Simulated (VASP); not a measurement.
Runs of VASP 6.6.1 on AlN. The structure is that of space group Pmn2_1 (No. 31), or close to it. The cells are those of the table. 

```tsv
cell	gap on the mesh (eV)	pressure (GPa)	largest force (eV/Å)
a = 4.403, b = 3.114, c = 9.041 Å, 12 atoms	3.16	(c)	4.82
a = 4.403, b = 3.114, c = 10.341 Å, 12 atoms	2.50	-6.0	1.53
a = 4.403, b = 3.114, c = 10.841 Å, 12 atoms	1.82	(b)	2.07
a = 4.403, b = 3.114, c = 10.091 Å, 12 atoms	2.85	-6.0	1.49
a = 4.403, b = 3.114, c = 9.841 Å, 12 atoms	(a)	-5.5	1.47
a = 4.403, b = 3.114, c = 11.341 Å, 12 atoms	1.45	-5.1	2.58
```

Alike in all rows: task single point; level PBE; potentials or basis VASP PAW PBE potentials, release 64 (Al, N); no spin polarisation; k mesh 5 × 7 × 3; cutoff (eV) 520; smearing gaussian 0.05 eV.

Q: Estimate the missing entries.

A: (a) 2.99; (b) -5.6; (c) 9.4.

Caveats: forces of over 1 eV/Å act on the atoms, so gaps and moduli don't describe the material at rest; the cell stands under tension (at least some runs); the cell stands under pressure (at least some runs).

A k mesh can miss the band edges.

Run times: 6 timed runs behind this (PBE single point; inputs of 12 atoms) needed 83 s to 2 min of wall time each (median 1.7 min), on one MPI rank of Intel Xeon Platinum 8259CL (Skylake/Cascade Lake). Launch command: `mpirun -np 1 vasp_std > vasp.out`. The hosts were shared, so the times are rough.
